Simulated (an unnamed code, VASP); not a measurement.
## Ge: VASP beside the unnamed code

```xyz
2
Lattice="2.7121 -2.7124 0.0000 2.7121 2.7124 0.0000 0.0000 0.0000 2.7077" Properties=species:S:1:pos:R:3 pbc="T T T"
Ge    2.7121   -1.3562    0.0000
Ge    2.7121    1.3562    0.0000
```

Alike in both runs: functional PBE; k mesh 14 × 14 × 20; occupations gaussian, width 0.1 eV; no spin polarisation.

The unnamed code relaxed the structure, and its values are those at the end. VASP's run is a single point on that final structure, the one shown.

|  | VASP | unnamed code |
| --- | --- | --- |
| version | VASP 6.6.1 | unnamed code |
| potentials or method | VASP PAW PBE potentials, release 64 (Ge_d) | scalar-relativistic, plane waves, PAW |
| plane-wave cutoff (eV) | 520 | 420 |
| valence electrons in the cell | 28 | 28 |

The unnamed code gave:

```
gap on the k mesh at the Fermi level (eV) : none
pressure (GPa)                            : 0.0
```

What did VASP give for the same quantities?

gap on the k mesh at the Fermi level (eV): none; pressure (GPa): 0.1.

A gap of «none» marks a metal or a gap that the smearing closes.

How long it took:

|  | VASP | unnamed code |
| --- | --- | --- |
| wall time | not given | 154 s |
| run on | 1 core | 1 thread |
| processor | Intel Xeon 8259CL | Arm Neoverse V2 |
| launch command | `mpirun -np 1 vasp_std > vasp.out` | `dft run input.yaml --threads 1 --pin off --max-ram 2560MiB --backend cpu --events-out ev --progress --plain --runs-dir out` |

Each run was timed once on a host shared with other jobs, which can slow it. The unnamed code's time covers its whole relaxation, of 6 steps. The unnamed code was a development build. These times show the scale of the cost.
